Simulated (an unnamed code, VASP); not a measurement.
# Two plane-wave programs on BN

Contents of INCAR:

```
SYSTEM = BN
PREC = Accurate
ENCUT = 600
EDIFF = 1E-6
ISMEAR = 0
SIGMA = 0.01
LREAL = .False.
LASPH = .True.
NELM = 120
ALGO = Normal
ISIF = 2
LWAVE = .False.
LCHARG = .False.
NBANDS = 11
GGA_COMPAT = .False.
```

File KPOINTS:

```
Automatic mesh
0
Gamma
  10 10 10
  0 0 0
```

File POSCAR:

```
BN
1.0
    0.0000000000      1.7720054280      1.7720054280
    1.7720054280      0.0000000000      1.7720054280
    1.7720054280      1.7720054280      0.0000000000
B N
1 1
Direct
    0.0000000000      0.0000000000      0.0000000000
    0.2500000000      0.2500000000      0.2500000000
```

Input for the unnamed code:

```yaml
crystal:
  lattice:
    - [0.0, 1.772005428, 1.772005428]
    - [1.772005428, 0.0, 1.772005428]
    - [1.772005428, 1.772005428, 0.0]
  atoms:
    - { symbol: B, position: [0.0, 0.0, 0.0] }
    - { symbol: "N", position: [0.25, 0.25, 0.25] }
basis:
  ecutwfc: 420
kpoints:
  mp_grid: { grid: [10, 10, 10] }
  band_path:
    path:
      - [0.0, 0.0, 0.0]
      - [0.0, 0.0, 0.0]
      - [0.5, 0.5, 0.0]
      - [0.5, 0.5, 0.5]
      - [0.0033842811, 0.0033842811, 0.0]
      - [-0.0033842811, -0.0033842811, 0.0]
      - [0.0033842811, 0.0033842811, 0.0]
      - [-0.0033842811, -0.0033842811, 0.0]
    npoints: 1
hamiltonian:
  xc: lda
  pseudopotentials: { kind: paw, paw: { folder: soft_1 } }
scf:
  occupations: { method: fixed }
  n_extra_bands: 5
output:
  forces: true
  stress: true
  eigenvalues: true
```

Alike in both runs: task single point; functional LDA; k mesh 10 × 10 × 10; no spin polarisation.

```csv
,VASP,unnamed code
version,VASP 6.6.1,unnamed code
potentials or method,"VASP PAW LDA potentials, release 64 (B, N)","scalar-relativistic, plane waves, PAW"
plane-wave cutoff (eV),600,420
occupations,"gaussian, width 0.01 eV",fixed
valence electrons in the cell,8,8
```

```csv
,VASP,unnamed code,unnamed code less VASP
gap on the k mesh at the Fermi level (eV),4.41,4.42,+0.013
least direct gap on the mesh (eV),8.96,8.97,+0.007
pressure (GPa),14.0,12.8,-1.17
```

The unnamed code warns that its potentials were made for another functional, while VASP's fit it. LDA's correlation is that of Perdew and Zunger in VASP and of Perdew and Wang (1992) in the unnamed code.

How long it took:

|  | unnamed code | VASP |
| --- | --- | --- |
| wall time | 0.49 s | not given |
| run on | 4 threads | 1 core |
| processor | Intel Xeon Platinum 8488C (Sapphire Rapids) | Intel Xeon 8259CL |
| launch command | `dft run input.yaml --threads 4 --pin off --max-ram 10240MiB --backend cpu --events-out ev --progress --plain --runs-dir out` | `mpirun -np 1 vasp_std > vasp.out` |

Each time is that of a single run on a shared host, so it is rough. A run may also have computed things that aren't shown. The unnamed code was a development build.
